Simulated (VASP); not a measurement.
Runs of VASP 6.6.1 on Rh. The structure is that of space group P6_3/mmc (No. 194), or close to it. The cells are those of the table. This isn't the form of Rh at room conditions, which is fcc.

```tsv
task	level	potentials or basis	cell	cutoff (eV)	gap on the mesh (eV)	pressure (GPa)	relaxed volume (Å³/atom)
single point	BLYP+D3(BJ)	VASP PAW PBE potentials, release 64 (Rh_pv)	a = 2.707, b = 2.707, c = 4.369 Å, angles 90.0, 90.0, 120.0°, 2 atoms	520	none	0.6	-
relaxation of cell and atoms	LDA	VASP PAW LDA potentials, release 64 (Rh_pv)	relaxed from a = 2.731, b = 2.731, c = 4.428 Å, angles 90.0, 90.0, 120.0°, 2 atoms	600	none	0.0	13.30
relaxation of cell and atoms	BLYP+D3(BJ)	VASP PAW PBE potentials, release 64 (Rh_pv)	relaxed from a = 2.731, b = 2.731, c = 4.428 Å, angles 90.0, 90.0, 120.0°, 2 atoms	600	none	0.1	(a)
relaxation of cell and atoms	PBEsol	VASP PAW PBE potentials, release 64 (Rh_pv)	relaxed from a = 2.731, b = 2.731, c = 4.428 Å, angles 90.0, 90.0, 120.0°, 2 atoms	600	none	0.0	(b)
single point	LDA	VASP PAW LDA potentials, release 64 (Rh_pv)	a = 2.667, b = 2.667, c = 4.309 Å, angles 90.0, 90.0, 120.0°, 2 atoms	520	none	0.8	-
```

Alike in all rows: no spin polarisation; k mesh 13 × 13 × 7; smearing methfessel-paxton 0.15 eV.

Q: Fill in the values left out.

A: (a) 13.89; (b) 13.54.

Caveats: the PAW data sets were made with another functional, which shifts forces and pressure a little (at least some runs); the dispersion term is far too large for a dense solid, which distorts pressure and volume (at least some runs).

A k mesh can miss the band edges, and the runs leave out spin-orbit coupling on Rh.

A gap of «none» marks levels without a gap at the run's occupations.

Wall times with 2 atoms in the input: LDA single point, 48 s; BLYP+D3(BJ) single point, 60 s; LDA cell relaxation, 3 min; PBEsol cell relaxation, 5.2 min; BLYP+D3(BJ) cell relaxation, 6.2 min. They ran on one MPI rank of Intel Xeon Platinum 8488C (Sapphire Rapids). Launch command: `mpirun -np 1 vasp_std > vasp.out`. Each time covers all that its run computed. The hosts were shared, so the times are rough.
